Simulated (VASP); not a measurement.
# MgTi7O15 (a cell with a defect) in VASP: settings compared, part 2 of 2

VASP 6.6.1. The steps go on from the part before.

## Step 3: Single point, PBE

File INCAR:

```
ALGO = Normal
EDIFF = 1E-6
ENCUT = 520
GGA = PE
GGA_COMPAT = F
ISIF = 2
ISMEAR = -1
LASPH = T
LCHARG = T
LELF = T
LREAL = F
LVHAR = T
LWAVE = F
NBANDS = 105
NELM = 120
PREC = Accurate
SIGMA = 0.01
```

File KPOINTS:

```
k-points
0
Gamma
  1 1 1
```

File POSCAR:

```
MgTi7O15
1.0
    4.6435389800      4.6435389800      0.0000000000
   -4.6435389800      4.6435389800      0.0000000000
    0.0000000000      0.0000000000      5.9273749100
Ti Mg O
7 1 15
Direct
    0.0000402710      0.4926195322     -0.0343111416
    0.4999665148     -0.0585551238     -0.0175978408
    0.0000643905      0.0012514162      0.2110133101
   -0.0000100139      0.4916371995      0.4531083390
    0.5000625622      0.0207903929      0.4727256235
   -0.0000489928     -0.0072129253      0.7148818936
    0.5000326281      0.5334704868      0.7112809741
    0.5000256292      0.4959550270      0.2609583540
    0.1990193264      0.4786034982      0.2524689298
    0.6981968955      0.0152809097      0.2593751911
    0.0000250886      0.1957620048      0.0030048715
    0.0000355332      0.7883491483      0.0286251507
    0.4999685606      0.6703321569     -0.0008054156
    0.3018211985      0.0152718649      0.2594531345
    0.8010147037      0.4786116816      0.2524012776
    0.2095417965      0.4966407109      0.7675058637
    0.7019170107     -0.0085587739      0.7825693617
   -0.0000417785      0.1964656707      0.5186392031
    0.5000351047      0.7180410274      0.4983307189
   -0.0000369330      0.7898371298      0.5123456920
    0.5000441495      0.2970343322      0.5412336909
    0.2980495062     -0.0085496213      0.7825744230
    0.7904946025      0.4966609541      0.7675647431
```

Potentials or basis: VASP PAW PBE potentials, release 64 (Ti_sv, Mg, O).

On the command line:

```bash
cat potpaw_PBE.64/Ti_sv/POTCAR potpaw_PBE.64/Mg/POTCAR potpaw_PBE.64/O/POTCAR > POTCAR
mpirun -np 1 vasp_gam > vasp.out
```

OUTCAR:

```text
EDIFF = 1E-6
   ENCUT = 520
   GGA = PE
   ISIF = 2
   ISMEAR = -1
   LASPH = T
   LREAL = F
   NELM = 120
   PREC = Accurate

 ion  position               nearest neighbor table
   1  0.000  0.493  0.966-  23 1.81  16 1.81  11 1.96  12 1.98  15 2.15   9 2.15   4 2.89
   2  0.500  0.941  0.982-  13 1.78  22 1.81  17 1.81  10 2.15  14 2.15
   3  0.000  0.001  0.211-  12 1.77  11 1.78  14 2.00  10 2.01  18 2.23  20 2.26
   4  1.000  0.492  0.453-   9 1.77  15 1.77  18 1.98  20 1.99  16 2.32  23 2.32   1 2.89
   5  0.500  0.021  0.473-  10 1.81  14 1.81  21 1.86  19 1.99  17 2.27  22 2.27
   6  1.000  0.993  0.715-  18 1.77  20 1.79  17 2.00  22 2.00  11 2.17  12 2.29
   7  0.500  0.533  0.711-  19 1.75  21 1.85  13 1.93  23 1.95  16 1.95   8 2.68   8 3.27
   8  0.500  0.496  0.261-  13 1.93  15 1.98   9 1.98  19 2.03  21 2.11   7 2.68   7 3.27
   9  0.199  0.479  0.252-   4 1.77   8 1.98   1 2.15
  10  0.698  0.015  0.259-   5 1.81   3 2.01   2 2.15
  11  0.000  0.196  0.003-   3 1.78   1 1.96   6 2.17
  12  0.000  0.788  0.029-   3 1.77   1 1.98   6 2.29
  13  0.500  0.670  0.999-   2 1.78   8 1.93   7 1.93
[... 221 lines left out ...]
  band No.  band energies     occupation
      1     -52.6505      2.00000
      2     -52.5007      2.00000
      3     -52.4961      2.00000
      4     -52.4133      2.00000
      5     -52.2834      2.00000
      6     -52.2579      2.00000
[... 92 lines left out ...]
     99       7.5825      0.00000
    100       7.6199      0.00000
 [bands above 100 left out]

------------------------ aborting loop because EDIFF is reached ----------------------------------------

  FORCE on cell =-STRESS in cart. coord.  units (eV):
  Direction    XX          YY          ZZ          XY          YZ          ZX
  --------------------------------------------------------------------------------------
  -------------------------------------------------------------------------------------
  Total        8.7345013      8.7380389     18.6765229     -4.3618107     -0.4437702      0.4409760
  in kB       54.7467210     54.7688944    117.0620226    -27.3392633     -2.7814939      2.7639803
  external PRESSURE =      75.5258794 kB  Pullay stress =       0.0000000 kB

 VOLUME and BASIS-vectors are now :
 -----------------------------------------------------------------------------
  energy-cutoff  :      520.00
  volume of cell :      255.62
      direct lattice vectors                 reciprocal lattice vectors
     4.643538980  4.643538980  0.000000000     0.107676495  0.107676495  0.000000000
    -4.643538980  4.643538980  0.000000000    -0.107676495  0.107676495  0.000000000
     0.000000000  0.000000000  5.927374910     0.000000000  0.000000000  0.168708748

 POSITION                                       TOTAL-FORCE (eV/Angst)
 -----------------------------------------------------------------------------------
     -2.28731      2.28769      5.72400         0.001911     -0.001507      0.082616
     -2.05002      6.69325      5.82307        -0.049388      0.048494      0.102851
     -0.00551      0.00611      1.25075        -0.005441      0.001050      0.147696
      2.36056      6.92643      2.68574        -0.004484      0.005212      0.145306
      2.22552      2.41860      2.80202         0.020330     -0.020480      0.113016
      0.03327      9.25336      4.23737         0.012282     -0.008144      0.127546
[... 15 lines left out ...]
     -3.21983      5.98784      4.63861        -0.034688     -0.017131     -0.056610
      1.36443      5.97696      4.54964        -0.021053     -0.022169     -0.050891
 -----------------------------------------------------------------------------------
    total drift:                               -0.000754      0.000462     -0.002583

  FREE ENERGIE OF THE ION-ELECTRON SYSTEM (eV)
  ---------------------------------------------------
  free  energy   TOTEN  =      -197.9244529006 eV

  energy  without entropy=     -197.9244529006  energy(sigma->0) =     -197.92445290
```

OSZICAR:

```text
N       E                     dE             d eps       ncg     rms          rms(c)
DAV:   1     0.349056540829E+04    0.34906E+04   -0.96617E+04   210   0.209E+03
DAV:   2     0.651298643898E+03   -0.28393E+04   -0.27242E+04   210   0.661E+02
DAV:   3    -0.166366318857E+03   -0.81766E+03   -0.77141E+03   282   0.286E+02
[... 11 lines left out ...]
DAV:  15    -0.197924416341E+03   -0.13098E-03   -0.30029E-04   268   0.718E-02    0.181E-02
DAV:  16    -0.197924440762E+03   -0.24421E-04   -0.47276E-05   300   0.358E-02    0.128E-02
DAV:  17    -0.197924447473E+03   -0.67107E-05   -0.19312E-05   292   0.224E-02    0.577E-03
DAV:  18    -0.197924452603E+03   -0.51301E-05   -0.73347E-06   196   0.127E-02    0.568E-03
DAV:  19    -0.197924452901E+03   -0.29789E-06   -0.18615E-06   172   0.794E-03
   1 F= -.19792445E+03 E0= -.19792445E+03  d E =-.105692E-10
```

Run time: 79 s. Hardware: 1 thread of Intel Xeon 8481C, shared host; peak memory 0.32 GiB.

Results:

```
Free energy   : -197.9245 eV
Pressure      : 7.6 GPa
Largest force : 0.148 eV/Å
```

Forces in eV/Å, atoms in the order of the input:
```
Ti   0.002 -0.002  0.083
Ti  -0.049  0.048  0.103
Ti  -0.005  0.001  0.148
Ti  -0.004  0.005  0.145
Ti   0.020 -0.020  0.113
Ti   0.012 -0.008  0.128
Ti   0.036 -0.037  0.083
Mg  -0.008  0.008  0.017
O    0.086  0.075 -0.065
O    0.034  0.036 -0.052
O   -0.034  0.034 -0.075
O    0.041 -0.041 -0.069
O    0.062 -0.061  0.050
O   -0.035 -0.033 -0.052
O   -0.075 -0.086 -0.064
O    0.022  0.021 -0.050
O    0.017  0.035 -0.056
O   -0.041  0.041 -0.062
O   -0.034  0.034 -0.100
O    0.031 -0.030 -0.065
O   -0.019  0.019 -0.050
O   -0.035 -0.017 -0.057
O   -0.021 -0.022 -0.051
```

Stress tensor (GPa, compression positive):
```
 5.47 -2.73  0.28
-2.73  5.48 -0.28
 0.28 -0.28 11.71
```

Caveat: the k points lie up to 1.06 Å⁻¹ apart, too coarse for converged energies, forces and pressures.

## Step 4: Single point, PBE0

File POSCAR:

```
MgTi7O15
1.0
    4.6435389800      4.6435389800      0.0000000000
   -4.6435389800      4.6435389800      0.0000000000
    0.0000000000      0.0000000000      5.9273749100
Ti Mg O
7 1 15
Direct
    0.0001403100      0.5030243000     -0.0342322900
    0.4998849300      0.0539271000     -0.0176223500
   -0.0000560600     -0.0053973200      0.2111177900
    0.0001310000      0.5038115300      0.4531662000
    0.5000072200     -0.0255697000      0.4727579700
   -0.0001045400      0.0026034800      0.7149838300
    0.5001242900      0.4619825500      0.7114025800
    0.5001410100      0.4991377600      0.2611090500
    0.1991092600      0.5167209200      0.2524484800
    0.6981724200     -0.0198328700      0.2593240100
   -0.0000459700      0.2072054000      0.0283755500
    0.0001611200      0.7999066400      0.0031875400
    0.5000540200      0.3250364500     -0.0007593900
    0.3018003400     -0.0195266200      0.2593856000
    0.8011324600      0.5168143700      0.2525298000
    0.2096175300      0.4988292900      0.7675246900
    0.7018370400      0.0037524200      0.7825327000
   -0.0000811100      0.2054662500      0.5121404700
    0.5000630200      0.6981400500      0.5406333800
    0.0000807900      0.7988625200      0.5189321600
    0.5002369800      0.2772215100      0.4986429600
    0.2981076700      0.0039288600      0.7823615900
    0.7905058600      0.4989870600      0.7677343300
```

File INCAR.step1:

```
PREC = Accurate
ENCUT = 520
EDIFF = 1E-5
ISMEAR = -1
SIGMA = 0.01
LREAL = F
LASPH = T
NELM = 120
ALGO = Normal
ISIF = 2
LWAVE = T
LCHARG = F
NBANDS = 105
GGA = PE
GGA_COMPAT = F
```

File INCAR.step2:

```
PREC = Accurate
ENCUT = 520
EDIFF = 1E-6
ISMEAR = -1
SIGMA = 0.01
LREAL = F
LASPH = T
NELM = 120
ALGO = Normal
ISIF = 2
LWAVE = F
LCHARG = F
GGA = PE
LHFCALC = T
AEXX = 0.25
PRECFOCK = Fast
NBANDS = 105
ISTART = 1
GGA_COMPAT = F
```

File KPOINTS:

```
Automatic mesh
0
Gamma
  1 1 1
```

On the command line:

```bash
cat potpaw_PBE.64/Ti_sv/POTCAR potpaw_PBE.64/Mg/POTCAR potpaw_PBE.64/O/POTCAR > POTCAR
cp INCAR.step1 INCAR
mpirun -np 1 vasp_gam > vasp.out
cp INCAR.step2 INCAR
mpirun -np 1 vasp_gam > vasp.out
```

Run time: 4.9 min. Hardware: 1 thread of Intel Xeon 8481C, shared host; peak memory 0.35 GiB.

The run converged. Its results:

```
Free energy   : -262.0472 eV
Pressure      : -0.5 GPa
Largest force : 0.414 eV/Å
```

Forces on the atoms (eV/Å):
```
Ti  -0.024  0.022  0.121
Ti  -0.142  0.144 -0.067
Ti   0.003 -0.002 -0.019
Ti  -0.020  0.020 -0.097
Ti   0.041 -0.040  0.096
Ti   0.014 -0.012  0.008
Ti   0.035 -0.034 -0.146
Mg   0.086 -0.085  0.039
O   -0.260 -0.316  0.060
O   -0.217 -0.128 -0.055
O    0.188 -0.187 -0.021
O   -0.167  0.165  0.024
O    0.147 -0.147 -0.194
O    0.132  0.215 -0.056
O    0.316  0.259  0.059
O   -0.083 -0.128 -0.011
O   -0.186 -0.099 -0.008
O    0.190 -0.190  0.030
O    0.014 -0.016 -0.005
O   -0.201  0.199  0.000
O   -0.095  0.092  0.262
O    0.101  0.186 -0.007
O    0.129  0.083 -0.013
```

Stress tensor (GPa, compression positive):
```
-2.90 -3.09 -0.28
-3.09 -2.90  0.28
-0.28  0.28  4.26
```

Levels at points of the mesh, in eV from the Fermi level:
| k point | band 85 | band 86 | band 87 | band 88 | band 89 | band 90 | band 91 | band 92 |
| --- | --- | --- | --- | --- | --- | --- | --- | --- |
| (0.00, 0.00, 0.00) | -1.11 | -0.90 | -0.82 | -0.37 | 4.79 | 5.12 | 5.37 | 5.38 |

Caveat: the k points lie up to 1.06 Å⁻¹ apart, too coarse for converged energies, forces and pressures; the PAW data sets were made with another functional, which shifts forces and pressure a little.

## Step 5: Single point, PBE

File INCAR:

```
SYSTEM = MgTi7O15
PREC = Accurate ; ENCUT = 520
EDIFF = 1E-6 ; ISMEAR = -1
SIGMA = 0.01 ; LREAL = .FALSE.
LASPH = .TRUE. ; NELM = 120
ALGO = Normal ; ISIF = 2
LWAVE = .FALSE. ; LCHARG = .FALSE.
GGA = PE ; NBANDS = 105
GGA_COMPAT = .FALSE.
```

File KPOINTS:

```
regular mesh
0
G
  1 1 1
  0 0 0
```

File POSCAR:

```
MgTi7O15
1.0
    4.6435389800      4.6435389800      0.0000000000
   -4.6435389800      4.6435389800      0.0000000000
    0.0000000000      0.0000000000      5.9273749100
Ti Mg O
7 1 15
Direct
    0.0001403060      0.5030243034     -0.0342322923
    0.4998849312      0.0539271008     -0.0176223542
   -0.0000560622     -0.0053973201      0.2111177903
    0.0001309954      0.5038115255      0.4531661995
    0.5000072246     -0.0255697031      0.4727579701
   -0.0001045373      0.0026034788      0.7149838314
    0.5001242890      0.4619825480      0.7114025773
    0.5001410056      0.4991377597      0.2611090540
    0.1991092585      0.5167209171      0.2524484779
    0.6981724180     -0.0198328694      0.2593240127
   -0.0000459652      0.2072053955      0.0283755455
    0.0001611221      0.7999066357      0.0031875406
    0.5000540159      0.3250364477     -0.0007593926
    0.3018003373     -0.0195266236      0.2593856005
    0.8011324553      0.5168143748      0.2525298018
    0.2096175313      0.4988292930      0.7675246938
    0.7018370371      0.0037524161      0.7825326951
   -0.0000811099      0.2054662498      0.5121404738
    0.5000630237      0.6981400484      0.5406333752
    0.0000807873      0.7988625190      0.5189321559
    0.5002369769      0.2772215093      0.4986429622
    0.2981076731      0.0039288584      0.7823615890
    0.7905058607      0.4989870611      0.7677343334
```

On the command line:

```bash
cat potpaw_PBE.64/Ti_sv/POTCAR potpaw_PBE.64/Mg/POTCAR potpaw_PBE.64/O/POTCAR > POTCAR
mpirun -np 1 vasp_gam > vasp.out
```

Run time: 65 s. Hardware: 1 thread of Intel Xeon 8481C, shared host; peak memory 0.32 GiB.

The run converged. Its results:

* Free energy: -197.9247 eV
* Pressure: 7.5 GPa
* Largest force: 0.146 eV/Å

Forces in eV/Å, atoms in the order of the input:
```
Ti  -0.008  0.007  0.080
Ti   0.052 -0.051  0.099
Ti   0.008 -0.008  0.137
Ti   0.007 -0.006  0.145
Ti  -0.025  0.026  0.093
Ti  -0.010  0.011  0.116
Ti  -0.033  0.033  0.063
Mg   0.008 -0.008  0.013
O    0.074  0.085 -0.066
O    0.035  0.032 -0.044
O   -0.042  0.043 -0.066
O    0.042 -0.042 -0.066
O   -0.061  0.062  0.047
O   -0.030 -0.037 -0.045
O   -0.086 -0.076 -0.068
O    0.022  0.022 -0.050
O    0.037  0.019 -0.049
O   -0.033  0.033 -0.056
O    0.015 -0.017 -0.026
O    0.039 -0.040 -0.067
O    0.028 -0.029 -0.092
O   -0.019 -0.038 -0.049
O   -0.021 -0.021 -0.051
```

Stress tensor (GPa, compression positive):
```
 5.47 -2.74 -0.26
-2.74  5.48  0.27
-0.26  0.27 11.69
```

Levels at points of the mesh, in eV from the Fermi level:
```tsv
k point	band 84	band 85	band 86	band 87	band 88	band 89	band 90	band 91	band 92	band 93
(0.00, 0.00, 0.00)	-1.31	-1.07	-0.91	-0.83	-0.40	2.23	2.55	2.81	2.87	2.97
```

Caveat: the k points lie up to 1.06 Å⁻¹ apart, too coarse for converged energies, forces and pressures.

## Step 6: Overview

| level | cell | grid for exact exchange (PRECFOCK) | share of exact exchange | pressure (GPa) | largest force (eV/Å) |
| --- | --- | --- | --- | --- | --- |
| PBE | as given, atomic positions A | - | - | 7.5 | 0.15 |
| PBE | as given, atomic positions B | - | - | 7.6 | 0.15 |
| PBE0 | as given, atomic positions A | Fast | 0.25 | -0.5 | 0.41 |

Alike in all rows: task single point; potentials or basis VASP PAW PBE potentials, release 64 (Ti_sv, Mg, O); no spin polarisation; k mesh 1 × 1 × 1; cutoff (eV) 520; smearing fermi-dirac 0.01 eV.

Caveats: all runs use coarse meshes; the PAW data sets were made with another functional, which shifts forces and pressure a little (at least some runs).

Total energies depend on the potentials used, so only differences within one code and one set of settings carry meaning.
